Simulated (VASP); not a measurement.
# SnSe2 (Cm) in VASP: a series of runs

The runs below take SnSe2 through single point, with PBE.

All numbers are computed with VASP 6.6.1; they aren't measurements. Logs are shortened: lines on timing, memory, paths and dates and some standing lists are left out, and cuts for length are marked.

### 1 The cell of the first run

Symmetry: Cm, No. 8, monoclinic system. The conventional cell has a = 6.706 Å, b = 3.872 Å, c = 6.988 Å, α = 90.00°, β = 90.00°, γ = 90.00°. Within 3.6 Å of Sn (site symmetry m) lie 6 Se at 2.71 to 2.78 Å. Within 3.6 Å of Se (site symmetry m) lie 3 Sn at 2.71 to 2.75 Å. Se (site symmetry m) has 3 Sn at 2.75 to 2.78 Å within 3.6 Å.

### 2 Single point, PBE

INCAR

```
ALGO = Normal
EDIFF = 1E-7
ENCUT = 520
GGA = PE
ISIF = 2
ISMEAR = 0
LASPH = True
LCHARG = False
LREAL = False
LWAVE = False
NBANDS = 20
NELM = 60
PREC = Accurate
SIGMA = 0.05
```

KPOINTS

```
k-points
0
Gamma
  12 12 4
```

POSCAR

```
SnSe2
1.0
    3.8717468171      0.0000000000      0.0000000000
   -1.9358734086      3.3530311007      0.0000000000
    0.0000000000      0.0000000000      6.9880221146
Sn Se
1 2
Direct
    0.0000000000      0.0000000000      0.0000000000
    0.3287806912      0.6575613824      0.2250332632
    0.6621140245      0.3242280491      0.7687346438
```

Potentials or basis: VASP PAW PBE potentials, release 64 (Sn_d, Se).

On the command line:

```sh
$ cat potpaw_PBE.64/Sn_d/POTCAR potpaw_PBE.64/Se/POTCAR > POTCAR
$ mpirun -np 1 vasp_std > vasp.out
```

OUTCAR:

```text
EDIFF = 1E-7
   ENCUT = 520
   GGA = PE
   ISIF = 2
   ISMEAR = 0
   LASPH = True
   LREAL = False
   NELM = 60
   PREC = Accurate

 ion  position               nearest neighbor table
   1  0.000  0.000  0.000-   2 2.71   2 2.75   2 2.75   3 2.75   3 2.75   3 2.78
   2  0.329  0.658  0.225-   1 2.71   1 2.75   1 2.75
   3  0.662  0.324  0.769-   1 2.75   1 2.75   1 2.78

  LATTYP: Found a hexagonal cell.
 ALAT       =     3.8717468171
 C/A-ratio  =     1.8048757950

  Lattice vectors:

 A1 = (   3.8717468171,   0.0000000000,   0.0000000000)
 A2 = (  -1.9358734086,   3.3530311007,   0.0000000000)
 A3 = (   0.0000000000,   0.0000000000,   6.9880221146)

Analysis of symmetry for initial positions (statically):
=====================================================================
 Subroutine PRICEL returns:
 Original cell was already a primitive cell.

 Routine SETGRP: Setting up the symmetry group for a
 hexagonal supercell.

 Subroutine GETGRP returns: Found  2 space group operations
 (whereof  2 operations were pure point group operations)
 out of a pool of 24 trial point group operations.

The static configuration has the point symmetry C_1h.

Analysis of symmetry for dynamics (positions and initial velocities):
=====================================================================
 Subroutine PRICEL returns:
 Original cell was already a primitive cell.

 Routine SETGRP: Setting up the symmetry group for a
 hexagonal supercell.

 Subroutine GETGRP returns: Found  2 space group operations
 (whereof  2 operations were pure point group operations)
 out of a pool of 24 trial point group operations.

The dynamic configuration has the point symmetry C_1h.

 Subroutine INISYM returns: Found  2 space group operations
 (whereof  2 operations are pure point group operations),
 and found     1 'primitive' translations

----------------------------------------------------------------------------------------

                                     Primitive cell

  volume of cell :      90.7191

  direct lattice vectors                    reciprocal lattice vectors
     3.871746817  0.000000000  0.000000000     0.258281351  0.149118808  0.000000000
    -1.935873409  3.353031101  0.000000000     0.000000000  0.298237615  0.000000000
[... 84 lines left out ...]
   LASPH  =      T    aspherical Exc in radial PAW
   ENCUT  =  520.0 eV  38.22 Ry    6.18 a.u.   7.20  7.20 12.99*2*pi/ulx,y,z
   NELM   =     60;   NELMIN=  2; NELMDL= -5     # of ELM steps
   EDIFF  = 0.1E-06   stopping-criterion for ELM
   LREAL  =      F    real-space projection
   EDIFFG = 0.1E-05   stopping-criterion for IOM
   NSW    =      0    number of steps for IOM
   IBRION =     -1    ionic relax: 0-MD 1-quasi-New 2-CG
   NFREE  =      0    steps in history (QN), initial steepest desc. (CG)
   ISIF   =      2    stress and relaxation
   ISYM   =      2    0-nonsym 1-usesym 2-fastsym
   POTIM  = 0.5000    time-step for ionic-motion
   TEBEG  =    0.0;   TEEND  =   0.0 temperature during run
   PSTRESS=    0.0 pullay stress
   NELECT =      26.0000    total number of electrons
   NUPDOWN=      -1.0000    fix difference up-down
   EMIN   =  10.00;   EMAX   =-10.00  energy-range for DOS
   EFERMI =   0.00;   METHOD = LEGACY
   ISMEAR =     0;   SIGMA  =   0.05  broadening in eV -4-tet -1-fermi 0-gaus
   EFERMI_NEDOS =   21; number of points for ismear=-14 and -15
   IALGO  =     38    algorithm
   IMIX   =      4    mixing-type and parameters
     AMIX     =   0.40;   BMIX     =  1.00
     AMIX_MAG =   1.60;   BMIX_MAG =  1.00
  volume/ion in A,a.u.               =      30.24       204.07
  Fermi-wavevector in a.u.,A,eV,Ry     =   1.079360  2.039695 15.851034  1.165018
  Thomas-Fermi vector in A             =   2.215323
   LORBIT       =      0    0 simple, 1 ext, 2 COOP (PROOUT), +10 PAW based schemes
   GGA     = PE    functional components
   LHFCALC =     F    Hartree Fock is set to
   AEXX    =    0.0000 exact exchange contribution
   IVDW    =     0    specifies the selected vdW correction
   LEPSILON=     F    determine dielectric tensor
   LRPA    =     F    only Hartree local field effects (RPA)
 non-spin polarized calculation
 Gauss-broadening in eV      SIGMA  =   0.05
  energy-cutoff  :      520.00
  volume of cell :       90.72
 maximum number of plane-waves:      2464
 NGX is ok and might be reduce to    30

 number of electron      25.9999993 magnetization

 Free energy of the ion-electron system (eV)
  ---------------------------------------------------
  ext. energy  EPLUGINS =         0.00000000
  ---------------------------------------------------
  free energy    TOTEN  =       -11.86882146 eV

  energy without entropy =      -11.86882146  energy(sigma->0) =      -11.86882146

 E-fermi :   2.8341     XC(G=0):  -8.5922

 val. band max:        2.5510388389   @ k =   0.1667  -0.0000   0.0000
 cond. band min:       3.2394401716   @ k =   0.5000   0.0000   0.5000
 fundamental gap:      0.6884013327
 Fermi energy:         2.8340744271

 k-point     1 :       0.0000    0.0000    0.0000
  band No.  band energies     occupation
      1     -18.5757      2.00000
      2     -18.5751      2.00000
      3     -18.5428      2.00000
      4     -18.5338      2.00000
      5     -18.5336      2.00000
      6     -10.8184      2.00000
[... 541 lines left out ...]
     19      11.0328      0.00000
     20      11.7603      0.00000

 [... further k-points ...]

------------------------ aborting loop because EDIFF is reached ----------------------------------------

  FORCE on cell =-STRESS in cart. coord.  units (eV):
  Direction    XX          YY          ZZ          XY          YZ          ZX
  --------------------------------------------------------------------------------------
  -------------------------------------------------------------------------------------
  Total        0.0280706      0.0670818      0.0577681     -0.0000000      0.0280143     -0.0000000
  in kB        0.4957510      1.1847224      1.0202349     -0.0000000      0.4947571     -0.0000000
  external PRESSURE =       0.9002361 kB  Pullay stress =       0.0000000 kB

 VOLUME and BASIS-vectors are now :
 -----------------------------------------------------------------------------
  energy-cutoff  :      520.00
  volume of cell :       90.72
      direct lattice vectors                 reciprocal lattice vectors
     3.871746817  0.000000000  0.000000000     0.258281351  0.149118808  0.000000000
    -1.935873409  3.353031101  0.000000000     0.000000000  0.298237615  0.000000000
     0.000000000  0.000000000  6.988022115     0.000000000  0.000000000  0.143102008

 POSITION                                       TOTAL-FORCE (eV/Angst)
 -----------------------------------------------------------------------------------
      0.00000      0.00000      0.00000         0.000000     -0.144889     -0.319420
     -0.00000      2.20482      1.57254        -0.000000      0.082183      0.181189
      1.93587      1.08715      5.37193        -0.000000      0.062706      0.138231
 -----------------------------------------------------------------------------------
    total drift:                                0.000000     -0.000053     -0.000077

  FREE ENERGIE OF THE ION-ELECTRON SYSTEM (eV)
  ---------------------------------------------------
  free  energy   TOTEN  =       -11.8688214645 eV

  energy  without entropy=      -11.8688214645  energy(sigma->0) =      -11.86882146
```

OSZICAR:

```text
N       E                     dE             d eps       ncg     rms          rms(c)
DAV:   1     0.203697625598E+03    0.20370E+03   -0.12040E+04  6668   0.140E+03
DAV:   2     0.117338151477E+02   -0.19196E+03   -0.18499E+03  7092   0.363E+02
DAV:   3    -0.113033670320E+02   -0.23037E+02   -0.22516E+02  8036   0.113E+02
DAV:   4    -0.121209089692E+02   -0.81754E+00   -0.81615E+00  7824   0.228E+01
DAV:   5    -0.121421694590E+02   -0.21260E-01   -0.21259E-01  9220   0.378E+00    0.468E+00
DAV:   6    -0.118839366435E+02    0.25823E+00   -0.55837E-01  9868   0.741E+00    0.300E+00
DAV:   7    -0.118683762905E+02    0.15560E-01   -0.14951E-01  7464   0.235E+00    0.988E-01
DAV:   8    -0.118682237357E+02    0.15255E-03   -0.12431E-02  8224   0.100E+00    0.259E-01
DAV:   9    -0.118687602686E+02   -0.53653E-03   -0.15115E-03  7280   0.306E-01    0.813E-02
DAV:  10    -0.118687869293E+02   -0.26661E-04   -0.13561E-04  8216   0.797E-02    0.315E-02
DAV:  11    -0.118688197012E+02   -0.32772E-04   -0.47495E-05  6984   0.393E-02    0.961E-03
DAV:  12    -0.118688201751E+02   -0.47391E-06   -0.40204E-06  8652   0.127E-02    0.715E-03
DAV:  13    -0.118688213079E+02   -0.11328E-05   -0.21750E-06  6948   0.785E-03    0.193E-03
DAV:  14    -0.118688214714E+02   -0.16345E-06   -0.79982E-08  6676   0.185E-03    0.821E-04
DAV:  15    -0.118688214645E+02    0.68767E-08   -0.76514E-08  5624   0.178E-03
   1 F= -.11868821E+02 E0= -.11868821E+02  d E =-.555591E-17
```

stdout:

```text
POSCAR found type information on POSCAR SnSe
 POSCAR found :  2 types and       3 ions
 scaLAPACK will be used
 LDA part: xc-table for (Slater+PW92), standard interpolation
 POSCAR, INCAR and KPOINTS ok, starting setup
 FFT: planning ... GRIDC
 FFT: planning ... GRID_SOFT
 FFT: planning ... GRID
 WAVECAR not read
 entering main loop
```

Wall time 5.1 min (1 thread of Intel Xeon Platinum 8488C (Sapphire Rapids), shared host); peak memory 0.42 GiB.

Results:

| Quantity | Value |
| --- | --- |
| Free energy | -11.8688 eV |
| Pressure | 0.1 GPa |
| Largest force | 0.351 eV/Å |
| Band gap on the k mesh | 0.69 eV (least direct gap 1.07 eV) |

Forces in eV/Å, atoms in the order of the input:
```
Sn   0.000 -0.145 -0.319
Se   0.000  0.082  0.181
Se   0.000  0.063  0.138
```

Caveat: the cell differs from its parent crystal (all Se atoms moved +0.037 Å, as atom 2 towards its neighbour atom 1 (Sn) at 2.746 Å); semilocal functionals underestimate gaps, and a narrow one can read as zero; spin-orbit coupling is left out, which moves the levels of the heavy elements; this functional lacks dispersion, which binds layers or chains, so the pressure and a relaxed spacing across them are unreliable. A k mesh can miss the band edges.

### 3 Single point, PBE

INCAR

```
SYSTEM = SnSe2
PREC     = Accurate       ! precision mode
ENCUT    = 520            ! plane-wave cutoff, eV
EDIFF    = 1E-7           ! SCF threshold, eV
ISMEAR   = 0              ! smearing method
SIGMA    = 0.05           ! smearing width, eV
LREAL    = .False.        ! projectors in reciprocal space
LASPH    = .True.         ! aspherical terms in the spheres
NELM     = 80             ! most SCF steps
ALGO     = Normal         ! electronic algorithm
ISIF     = 2              ! what is computed and relaxed
LWAVE    = .False.        ! write WAVECAR
LCHARG   = .False.        ! write CHGCAR
GGA      = PE             ! functional
NBANDS   = 20             ! bands
```

KPOINTS

```
Automatic mesh
0
Gamma
  12 12 4
  0 0 0
```

POSCAR

```
SnSe2
1.0
    3.8717468171      0.0000000000      0.0000000000
   -1.9358734086      3.3530311007      0.0000000000
    0.0000000000      0.0000000000      6.9880221146
Sn Se
1 2
Direct
    0.0000000000      0.0000000000      0.0000000000
    0.3318157860      0.6636315719      0.2271106275
    0.6651491193      0.3302982386      0.7708120081
```

Potentials or basis: VASP PAW PBE potentials, release 64 (Sn_d, Se).

On the command line:

```sh
$ cat potpaw_PBE.64/Sn_d/POTCAR potpaw_PBE.64/Se/POTCAR > POTCAR
$ mpirun -np 1 vasp_std > vasp.out
```

OUTCAR:

```text
SYSTEM = SnSe2
   PREC = Accurate
   ENCUT = 520
   EDIFF = 1E-7
   ISMEAR = 0
   LREAL = .False.
   LASPH = .True.
   NELM = 80
   ISIF = 2
   GGA = PE

 ion  position               nearest neighbor table
   1  0.000  0.000  0.000-   2 2.73   2 2.75   2 2.75   3 2.75   3 2.75   3 2.76
   2  0.332  0.664  0.227-   1 2.73   1 2.75   1 2.75
   3  0.665  0.330  0.771-   1 2.75   1 2.75   1 2.76

  LATTYP: Found a hexagonal cell.
 ALAT       =     3.8717468171
 C/A-ratio  =     1.8048757950

  Lattice vectors:
[... 744 lines left out ...]

  FORCE on cell =-STRESS in cart. coord.  units (eV):
  Direction    XX          YY          ZZ          XY          YZ          ZX
  --------------------------------------------------------------------------------------
  -------------------------------------------------------------------------------------
  Total        0.0301780      0.0345242      0.0476854     -0.0000000      0.0030937     -0.0000000
  in kB        0.5329698      0.6097262      0.8421650     -0.0000000      0.0546372     -0.0000000
  external PRESSURE =       0.6616203 kB  Pullay stress =       0.0000000 kB

 VOLUME and BASIS-vectors are now :
 -----------------------------------------------------------------------------
  energy-cutoff  :      520.00
  volume of cell :       90.72
      direct lattice vectors                 reciprocal lattice vectors
     3.871746817  0.000000000  0.000000000     0.258281351  0.149118808  0.000000000
    -1.935873409  3.353031101  0.000000000     0.000000000  0.298237615  0.000000000
     0.000000000  0.000000000  6.988022115     0.000000000  0.000000000  0.143102008

 POSITION                                       TOTAL-FORCE (eV/Angst)
 -----------------------------------------------------------------------------------
      0.00000      0.00000      0.00000         0.000000     -0.048006     -0.106302
      0.00000      2.22518      1.58705        -0.000000      0.025081      0.069344
      1.93587      1.10750      5.38645        -0.000000      0.022926      0.036958
 -----------------------------------------------------------------------------------
    total drift:                                0.000000     -0.000107     -0.000068

  FREE ENERGIE OF THE ION-ELECTRON SYSTEM (eV)
  ---------------------------------------------------
  free  energy   TOTEN  =       -11.8738671656 eV

  energy  without entropy=      -11.8738671656  energy(sigma->0) =      -11.87386717
```

Wall time 5.4 min (1 thread of Intel Xeon Platinum 8488C (Sapphire Rapids), shared host); peak memory 0.42 GiB.

What came out:

```
Free energy            : -11.8739 eV
Pressure               : 0.1 GPa
Largest force          : 0.117 eV/Å
Band gap on the k mesh : 0.70 eV (least direct gap 1.08 eV)
```

Forces on the atoms (eV/Å):
```
Sn   0.000 -0.048 -0.106
Se   0.000  0.025  0.069
Se   0.000  0.023  0.037
```

Levels at points of the mesh, in eV from the valence-band top:
| k point | band 10 | band 11 | band 12 | band 13 | band 14 | band 15 | band 16 | band 17 |
| --- | --- | --- | --- | --- | --- | --- | --- | --- |
| (0.00, 0.00, 0.00) | -0.47 | -0.47 | -0.12 | -0.11 | 1.09 | 3.08 | 4.58 | 4.59 |
| (0.50, 0.00, 0.00) | -2.38 | -2.18 | -0.79 | -0.27 | 0.93 | 3.89 | 5.56 | 5.69 |
| (0.00, 0.50, 0.00) | -2.38 | -2.18 | -0.79 | -0.28 | 0.93 | 3.89 | 5.56 | 5.68 |
| (0.00, 0.00, 0.50) | -0.50 | -0.49 | -0.08 | -0.08 | 1.98 | 3.00 | 4.51 | 4.51 |
| (0.50, 0.00, 0.50) | -2.14 | -2.04 | -0.63 | -0.38 | 0.70 | 4.21 | 4.91 | 5.74 |
| (0.00, 0.50, 0.50) | -2.14 | -2.04 | -0.63 | -0.38 | 0.70 | 4.21 | 4.91 | 5.74 |

Caveat: the cell differs from its parent crystal (all Se atoms moved +0.013 Å, as atom 2 towards its neighbour atom 1 (Sn) at 2.746 Å); semilocal functionals underestimate gaps, and a narrow one can read as zero; spin-orbit coupling is left out, which moves the levels of the heavy elements; this functional lacks dispersion, which binds layers or chains, so the pressure and a relaxed spacing across them are unreliable.
